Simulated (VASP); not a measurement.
## Li2F: relaxation of cell and atoms with PBE

Li2F:

```
CELL_PARAMETERS angstrom
0.00000 2.74157 2.74157
2.74157 0.00000 2.74157
2.74157 2.74157 0.00000
ATOMIC_POSITIONS crystal
Li 0.25000 0.25000 0.25000
Li 0.75000 0.75000 0.75000
F 0.00000 0.00000 0.00000
```

- Program: VASP 6.6.1
- Task: relaxation of cell and atoms
- Functional: PBE
- Potentials or basis: VASP PAW PBE potentials, release 64 (Li_sv, F)
- Cutoff: 750 eV
- k mesh: 11 × 11 × 11
- Occupations: gaussian, width 0.1509 eV
- Spin: no spin polarisation
- Dipole correction: no
- Further INCAR settings: ALGO = Normal; EDIFF = 1e-07; IBRION = 2; EDIFFG = -0.01; NSW = 80; ISIF = 3

```
Relaxed volume                        : 12.82 Å³/atom
Relaxed cell                          : a = 3.789 Å, b = 3.789 Å, c = 3.789 Å, α = 60.00°, β = 60.00°, γ = 60.00°
Space group after relaxing (to 0.1 Å) : Fm-3m (No. 225)
Energy gained by relaxing             : 5.2 meV/atom
Ionic steps                           : 4
Pressure after relaxing               : 0.0 GPa
Band gap on the k mesh                : zero (an odd number of electrons rules out a gap without spin polarisation)
```

The path:
| step | energy change (eV) | largest force (eV/Å) | pressure (GPa) | volume (Å³) |
| --- | --- | --- | --- | --- |
| 1 | 0.0000 | 0.0000 | -1.74 | 41.21 |
| 2 | -0.0082 | 0.0000 | -1.24 | 40.33 |
| 3 | -0.0156 | 0.0000 | -0.14 | 38.65 |
| 4 | -0.0157 | 0.0000 | 0.00 | 38.46 |

Final structure:
```yaml
crystal:
  lattice:
    - [0.00000, 2.67908, 2.67908]
    - [2.67908, 0.00000, 2.67908]
    - [2.67908, 2.67908, 0.00000]
  atoms:
    - { symbol: Li, position: [0.25000, 0.25000, 0.25000] }
    - { symbol: Li, position: [0.75000, 0.75000, 0.75000] }
    - { symbol: F, position: [0.00000, 0.00000, 0.00000] }
```

Levels at points of the mesh, in eV from the Fermi level:
```tsv
k point	band 5	band 6	band 7	band 8	band 9	band 10
(0.00, 0.00, 0.00)	-6.93	-6.93	-2.36	5.55	5.55	5.55
```

It took 67 s on 1 thread of Intel Xeon 8481C (shared host), peak memory 0.22 GiB.
